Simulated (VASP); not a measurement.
Set up this calculation in VASP 6.6.1, as the native input.

```yaml
Task: single point
Functional: PBE
Potentials_or_basis: VASP PAW PBE potentials, release 64 (Ra_sv, Si)
Cutoff: 500 eV
k_mesh: 4 × 4 × 4
Occupations: gaussian, width 0.05 eV
Spin: no spin polarisation
Dipole_correction: no
Further_INCAR_settings: ALGO = Normal; EDIFF = 1e-06; NBANDS = 16
```

The structure of RaSi2 lies in POSCAR:

```
RaSi2
1.0
    4.2734408649      0.0000000000      0.0000000000
   -2.1367204325      3.7009083506      0.0000000000
    0.0000000000      0.0000000000      5.2531966473
Ra Si
1 2
Direct
    0.0000000000      0.0000000000      0.0000000000
    0.3333333333      0.6666666667      0.5000000000
    0.6666666667      0.3333333333      0.5000000000
```

One way to write it, as run:

INCAR

```
SYSTEM = RaSi2
PREC = Accurate
ENCUT = 500
EDIFF = 1E-6
ISMEAR = 0
SIGMA = 0.05
LREAL = .False.
LASPH = .True.
NELM = 120
ALGO = Normal
ISIF = 2
LWAVE = .False.
LCHARG = .False.
GGA = PE
NBANDS = 16
GGA_COMPAT = .False.
```

KPOINTS

```
regular mesh
0
Gamma
  4 4 4
  0 0 0
```

Potentials or basis: VASP PAW PBE potentials, release 64 (Ra_sv, Si).

The run is started by

```sh
$ cat potpaw_PBE.64/Ra_sv/POTCAR potpaw_PBE.64/Si/POTCAR > POTCAR
$ mpirun -np 1 vasp_std > vasp.out
```

Results of the run:

```yaml
Pressure: -1.3 GPa
Band_gap_on_the_k_mesh: zero (bands 9 and 10 overlap by 0.76 eV)
```

Caveat: the k points lie up to 0.42 Å⁻¹ apart, too coarse for converged energies and pressures of a metal; spin-orbit coupling is left out, which moves the levels of the heavy elements.

Wall time 29 s on 1 thread of Intel Xeon 8259CL, with other jobs on the host, peak memory 0.2 GiB.
